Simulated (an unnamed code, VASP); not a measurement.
# Ta2Nb3B: VASP beside the unnamed code

```
CELL_PARAMETERS angstrom
3.28271 -0.00008 0.00033
0.00052 -6.54199 0.00038
-1.64302 1.63617 -9.35818
ATOMIC_POSITIONS crystal
Ta 0.20621 0.60315 0.41246
Ta 0.20620 0.10306 0.41244
Ta 0.79380 0.89691 0.58755
Ta 0.79380 0.39688 0.58754
Nb 0.38199 0.69100 0.76390
Nb 0.38200 0.19100 0.76393
Nb 0.61799 0.80899 0.23607
Nb 0.61800 0.30903 0.23609
Nb 0.00003 0.00000 0.00004
Nb 0.99998 0.49999 0.99997
B 0.49998 0.74999 0.99999
B 0.50001 0.24999 0.00001
```

Change from the starting cell: cell x2, atoms moved at random (sigma 0.15 Å) and cell strained at random (1.5 %), then relaxed without symmetry.

Alike in both runs: functional PBE; k mesh 6 × 4 × 6; occupations gaussian, width 0.2 eV; no spin polarisation.

The unnamed code relaxed the structure, and its values are those at the end. VASP's run is a single point on that final structure, the one shown.

|  | VASP | unnamed code |
| --- | --- | --- |
| version | VASP 6.6.1 | unnamed code |
| potentials or method | VASP PAW PBE potentials, release 64 (Ta_pv, Nb_sv, B) | scalar-relativistic, plane waves, PAW |
| plane-wave cutoff (eV) | 520 | 420 |
| valence electrons in the cell | 128 | 136 |

|  | VASP | unnamed code | unnamed code less VASP |
| --- | --- | --- | --- |
| gap on the k mesh at the Fermi level (eV) | none | none | - |
| pressure (GPa) | -0.2 | 0.0 | +0.17 |
| rms of the force components (eV/Å) | 0.005 | 0.003 | -0.0022 |

A gap of «none» marks a metal or a gap that the smearing closes. The functional is the same, so the differences come from potentials, cutoffs and numerics. VASP's potentials hold 128 valence electrons a cell and the unnamed code's 136, so a difference there can come from the potentials and not from the codes.

Neither program's run includes spin-orbit coupling.

Time and hardware:

|  | VASP | unnamed code |
| --- | --- | --- |
| wall time | not given | 6.3 min |
| run on | 1 core | 1 thread |
| processor | virtual AMD Turin | Intel Xeon 6975P-C (Granite Rapids) |
| launch command | `mpirun -np 1 vasp_std > vasp.out` | `dft run input.yaml --threads 1 --pin off --max-ram 2560MiB --backend cpu --events-out ev --progress --plain --runs-dir out` |

Each time is that of a single run on a shared host, so it is rough. The unnamed code's time covers its whole relaxation, of 7 steps. The unnamed code was a development build. These times show the scale of the cost.
